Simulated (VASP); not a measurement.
# Hf (Pm-3n) in VASP: notebook

Hf is run at these levels: LDA; tasks: single point, relaxation of cell and atoms.

Everything below comes from runs of VASP 6.6.1. Logs are shortened: lines on timing, memory, paths and dates and some standing lists are left out, and cuts for length are marked.

**1. The cell of the first run**

The structure is cubic, space group Pm-3n (No. 223). Conventional cell: a = 5.487 Å, b = 5.487 Å, c = 5.487 Å, α = 90.00°, β = 90.00°, γ = 90.00°. Within 4.0 Å of Hf (site symmetry m-3) lie 12 Hf at 3.07 Å. Within 3.6 Å of Hf (site symmetry -4m2) lie 14 Hf at 2.74 to 3.36 Å.

**2. Single point, LDA**

The input, INCAR:

```
PREC = Accurate
ENCUT = 500
EDIFF = 1E-6
ISMEAR = -1
SIGMA = 0.1
LREAL = F
LASPH = T
NELM = 120
ALGO = Normal
ISIF = 2
LWAVE = F
LCHARG = T
GGA = CA
LELF = T
LVHAR = T
NBANDS = 50
GGA_COMPAT = F
```

The input, KPOINTS:

```
regular mesh
0
Gamma
  5 5 5
```

The input, POSCAR:

```
Hf
1.0
    5.4868153829      0.0000000000      0.0000000000
    0.0000000000      5.4868153829      0.0000000000
    0.0000000000      0.0000000000      5.4868153829
Hf
8
Direct
    0.0000000000      0.0000000000      1.0000000000
    0.5000000000      0.5000000000      0.5000000000
    0.2500000000      1.0000000000      0.5000000000
    0.7500000000      1.0000000000      0.5000000000
    0.5000000000      0.2500000000      0.0000000000
    0.5000000000      0.7500000000      0.0000000000
    0.0000000000      0.5000000000      0.2500000000
    0.0000000000      0.5000000000      0.7500000000
```

Potentials or basis: VASP PAW LDA potentials, release 64 (Hf_pv).

Command:

```sh
$ cat potpaw_LDA.64/Hf_pv/POTCAR > POTCAR
$ mpirun -np 1 vasp_std > vasp.out
```

OUTCAR:

```text
PREC = Accurate
   ENCUT = 500
   EDIFF = 1E-6
   ISMEAR = -1
   LREAL = F
   LASPH = T
   NELM = 120
   ISIF = 2
   GGA = CA

 ion  position               nearest neighbor table
   1  0.000  0.000  0.000-   3 3.07   4 3.07   5 3.07   6 3.07   7 3.07   8 3.07   3 3.07   4 3.07
                             7 3.07   8 3.07   5 3.07   6 3.07
   2  0.500  0.500  0.500-   3 3.07   4 3.07   5 3.07   6 3.07   7 3.07   8 3.07   5 3.07   6 3.07
                             3 3.07   4 3.07   7 3.07   8 3.07
   3  0.250  0.000  0.500-   4 2.74   4 2.74   1 3.07   1 3.07   2 3.07   2 3.07   8 3.36   5 3.36
                             5 3.36   6 3.36   6 3.36   7 3.36   8 3.36   7 3.36
   4  0.750  0.000  0.500-   3 2.74   3 2.74   1 3.07   1 3.07   2 3.07   2 3.07   8 3.36   5 3.36
                             5 3.36   6 3.36   6 3.36   7 3.36   8 3.36   7 3.36
   5  0.500  0.250  0.000-   6 2.74   6 2.74   1 3.07   2 3.07   2 3.07   1 3.07   8 3.36   4 3.36
                             3 3.36   4 3.36   3 3.36   7 3.36   7 3.36   8 3.36
   6  0.500  0.750  0.000-   5 2.74   5 2.74   1 3.07   2 3.07   2 3.07   1 3.07   8 3.36   4 3.36
                             3 3.36   4 3.36   3 3.36   7 3.36   7 3.36   8 3.36
   7  0.000  0.500  0.250-   8 2.74   8 2.74   1 3.07   2 3.07   1 3.07   2 3.07   3 3.36   4 3.36
                             5 3.36   3 3.36   4 3.36   6 3.36   5 3.36   6 3.36
   8  0.000  0.500  0.750-   7 2.74   7 2.74   1 3.07   2 3.07   1 3.07   2 3.07   3 3.36   4 3.36
                             5 3.36   3 3.36   4 3.36   6 3.36   5 3.36   6 3.36

  LATTYP: Found a simple cubic cell.
 ALAT       =     5.4868153829

  Lattice vectors:

 A1 = (   5.4868153829,   0.0000000000,   0.0000000000)
 A2 = (   0.0000000000,   5.4868153829,   0.0000000000)
 A3 = (   0.0000000000,   0.0000000000,   5.4868153829)

Analysis of symmetry for initial positions (statically):
=====================================================================
 Subroutine PRICEL returns:
 Original cell was already a primitive cell.

 Routine SETGRP: Setting up the symmetry group for a
 simple cubic supercell.

 Subroutine GETGRP returns: Found 48 space group operations
 (whereof 24 operations were pure point group operations)
 out of a pool of 48 trial point group operations.

The static configuration has the point symmetry T_h .
 The point group associated with its full space group is O_h .

Analysis of symmetry for dynamics (positions and initial velocities):
=====================================================================
 Subroutine PRICEL returns:
 Original cell was already a primitive cell.

 Routine SETGRP: Setting up the symmetry group for a
 simple cubic supercell.

 Subroutine GETGRP returns: Found 48 space group operations
 (whereof 24 operations were pure point group operations)
 out of a pool of 48 trial point group operations.

The dynamic configuration has the point symmetry T_h .
 The point group associated with its full space group is O_h .

 Subroutine INISYM returns: Found 48 space group operations
 (whereof 24 operations are pure point group operations),
 and found     1 'primitive' translations

----------------------------------------------------------------------------------------

                                     Primitive cell

  volume of cell :     165.1814

  direct lattice vectors                    reciprocal lattice vectors
     5.486815383  0.000000000  0.000000000     0.182255084  0.000000000  0.000000000
     0.000000000  5.486815383  0.000000000     0.000000000  0.182255084  0.000000000
     0.000000000  0.000000000  5.486815383     0.000000000  0.000000000  0.182255084

  length of vectors
     5.486815383  5.486815383  5.486815383     0.182255084  0.182255084  0.182255084

  position of ions in fractional coordinates (direct lattice)
     0.000000000  0.000000000  0.000000000
     0.500000000  0.500000000  0.500000000
     0.250000000  0.000000000  0.500000000
     0.750000000  0.000000000  0.500000000
     0.500000000  0.250000000  0.000000000
     0.500000000  0.750000000  0.000000000
     0.000000000  0.500000000  0.250000000
     0.000000000  0.500000000  0.750000000

  ion indices of the primitive-cell ions
   primitive index   ion index
                 1           1
                 2           2
                 3           3
                 4           4
                 5           5
                 6           6
                 7           7
                 8           8

----------------------------------------------------------------------------------------

 KPOINTS: regular mesh

Automatic generation of k-mesh.
 Grid dimensions read from file:
 generate k-points for:    5    5    5

 Generating k-lattice:

  Cartesian coordinates                     Fractional coordinates (reciprocal lattice)
     0.036451017  0.000000000  0.000000000     0.200000000  0.000000000  0.000000000
     0.000000000  0.036451017  0.000000000     0.000000000  0.200000000  0.000000000
     0.000000000  0.000000000  0.036451017     0.000000000  0.000000000  0.200000000

  Length of vectors
     0.036451017  0.036451017  0.036451017

  Shift w.r.t. Gamma in fractional coordinates (k-lattice)
     0.000000000  0.000000000  0.000000000

 Subroutine IBZKPT returns following result:
 ===========================================

 Found     10 irreducible k-points:

 Following reciprocal coordinates:
            Coordinates               Weight
  0.000000  0.000000  0.000000      1.000000
  0.200000  0.000000  0.000000      6.000000
  0.400000  0.000000  0.000000      6.000000
  0.200000  0.200000  0.000000     12.000000
  0.400000  0.200000  0.000000     24.000000
  0.400000  0.400000  0.000000     12.000000
  0.200000  0.200000  0.200000      8.000000
  0.400000  0.200000  0.200000     24.000000
  0.400000  0.400000  0.200000     24.000000
  0.400000  0.400000  0.400000      8.000000
   k-points           NKPTS =     10   k-points in BZ     NKDIM =     10   number of bands    NBANDS=     50
   number of dos      NEDOS =    301   number of ions     NIONS =      8
   total plane-waves  NPLWV =  64000
   dimension x,y,z NGX =    40 NGY =   40 NGZ =   40
   dimension x,y,z NGXF=    80 NGYF=   80 NGZF=   80
   ions per type =               8
   NGX,Y,Z   is equivalent  to a cutoff of  12.12, 12.12, 12.12 a.u.
   NGXF,Y,Z  is equivalent  to a cutoff of  24.24, 24.24, 24.24 a.u.
 SYSTEM =  unknown system
   PREC   = accura    normal or accurate (medium, high low for compatibility)
   ISTART =      0    job   : 0-new  1-cont  2-samecut
   ICHARG =      2    charge: 1-file 2-atom 10-const
   ISPIN  =      1    spin polarized calculation?
   LNONCOLLINEAR =      F non collinear calculations
   LSORBIT =      F    spin-orbit coupling
   LASPH  =      T    aspherical Exc in radial PAW
   ENCUT  =  500.0 eV  36.75 Ry    6.06 a.u.  10.00 10.00 10.00*2*pi/ulx,y,z
   NELM   =    120;   NELMIN=  2; NELMDL= -5     # of ELM steps
   EDIFF  = 0.1E-05   stopping-criterion for ELM
   LREAL  =      F    real-space projection
   EDIFFG = 0.1E-04   stopping-criterion for IOM
   NSW    =      0    number of steps for IOM
   IBRION =     -1    ionic relax: 0-MD 1-quasi-New 2-CG
   NFREE  =      0    steps in history (QN), initial steepest desc. (CG)
   ISIF   =      2    stress and relaxation
   ISYM   =      2    0-nonsym 1-usesym 2-fastsym
   POTIM  = 0.5000    time-step for ionic-motion
   TEBEG  =    0.0;   TEEND  =   0.0 temperature during run
   PSTRESS=    0.0 pullay stress
   NELECT =      80.0000    total number of electrons
   NUPDOWN=      -1.0000    fix difference up-down
   EMIN   =  10.00;   EMAX   =-10.00  energy-range for DOS
   EFERMI =   0.00;   METHOD = LEGACY
   ISMEAR =    -1;   SIGMA  =   0.10  broadening in eV -4-tet -1-fermi 0-gaus
   EFERMI_NEDOS =   21; number of points for ismear=-14 and -15
   IALGO  =     38    algorithm
   IMIX   =      4    mixing-type and parameters
     AMIX     =   0.40;   BMIX     =  1.00
     AMIX_MAG =   1.60;   BMIX_MAG =  1.00
  volume/ion in A,a.u.               =      20.65       139.34
  Fermi-wavevector in a.u.,A,eV,Ry     =   1.285635  2.429499 22.488503  1.652858
  Thomas-Fermi vector in A             =   2.417758
   LORBIT       =      0    0 simple, 1 ext, 2 COOP (PROOUT), +10 PAW based schemes
   GGA     = CA    functional components
   LHFCALC =     F    Hartree Fock is set to
   AEXX    =    0.0000 exact exchange contribution
   IVDW    =     0    specifies the selected vdW correction
   LEPSILON=     F    determine dielectric tensor
   LRPA    =     F    only Hartree local field effects (RPA)
 non-spin polarized calculation
  energy-cutoff  :      500.00
  volume of cell :      165.18
 maximum number of plane-waves:      4212
   NGX = 21   NGY = 21   NGZ = 21

 number of electron      80.0000027 magnetization

 Free energy of the ion-electron system (eV)
  ---------------------------------------------------
  ext. energy  EPLUGINS =         0.00000000
  ---------------------------------------------------
  free energy    TOTEN  =       -84.17319442 eV

  energy without entropy =      -83.69055423  energy(sigma->0) =      -83.93187433

 E-fermi :   4.8424     XC(G=0): -11.8240

 val. band max:        4.8328830324   @ k =   0.4000   0.4000   0.2000
 cond. band min:       4.8489700682   @ k =   0.4000   0.4000   0.4000
 fundamental gap:      0.0160870358
 Fermi energy:         4.8424463327

 k-point     1 :       0.0000    0.0000    0.0000
  band No.  band energies     occupation
      1     -25.6638      2.00000
      2     -25.6638      2.00000
      3     -25.5338      2.00000
      4     -25.3086      2.00000
      5     -25.3086      2.00000
      6     -25.3086      2.00000
[... 42 lines left out ...]
     49       6.5614      0.00000
     50       8.6649      0.00000
[... 475 lines left out ...]
     49       7.8585      0.00000
     50       7.8585      0.00000

------------------------ aborting loop because EDIFF is reached ----------------------------------------

  FORCE on cell =-STRESS in cart. coord.  units (eV):
  Direction    XX          YY          ZZ          XY          YZ          ZX
  --------------------------------------------------------------------------------------
  -------------------------------------------------------------------------------------
  Total        0.0596823      0.0596823      0.0596823      0.0000000      0.0000000     -0.0000000
  in kB        0.5788891      0.5788891      0.5788891      0.0000000      0.0000000     -0.0000000
  external PRESSURE =       0.5788891 kB  Pullay stress =       0.0000000 kB

 VOLUME and BASIS-vectors are now :
 -----------------------------------------------------------------------------
  energy-cutoff  :      500.00
  volume of cell :      165.18
      direct lattice vectors                 reciprocal lattice vectors
     5.486815383  0.000000000  0.000000000     0.182255084  0.000000000  0.000000000
     0.000000000  5.486815383  0.000000000     0.000000000  0.182255084  0.000000000
     0.000000000  0.000000000  5.486815383     0.000000000  0.000000000  0.182255084

 POSITION                                       TOTAL-FORCE (eV/Angst)
 -----------------------------------------------------------------------------------
      0.00000      0.00000      0.00000         0.000000      0.000000     -0.000000
      2.74341      2.74341      2.74341         0.000000      0.000000     -0.000000
      1.37170      0.00000      2.74341        -0.000000     -0.000000     -0.000000
      4.11511      0.00000      2.74341         0.000000      0.000000      0.000000
      2.74341      1.37170      0.00000         0.000000      0.000000      0.000000
      2.74341      4.11511      0.00000        -0.000000      0.000000     -0.000000
      0.00000      2.74341      1.37170         0.000000     -0.000000      0.000000
      0.00000      2.74341      4.11511        -0.000000      0.000000     -0.000000
 -----------------------------------------------------------------------------------
    total drift:                               -0.000000     -0.000000      0.000000

  FREE ENERGIE OF THE ION-ELECTRON SYSTEM (eV)
  ---------------------------------------------------
  free  energy   TOTEN  =       -84.1731944228 eV

  energy  without entropy=      -83.6905542272  energy(sigma->0) =      -83.93187433
```

Run time: 73 s. Hardware: 1 thread of Intel Xeon (Emerald Rapids), shared host; peak memory 0.22 GiB.

What came out:

```yaml
Free_energy: -84.1732 eV
Pressure: 0.1 GPa
Band_gap_on_the_k_mesh: zero (bands 40 and 41 overlap by 0.57 eV)
```

Caveat: spin-orbit coupling is left out, which moves the levels of the heavy elements.

(Continued in part 2 of 2.)
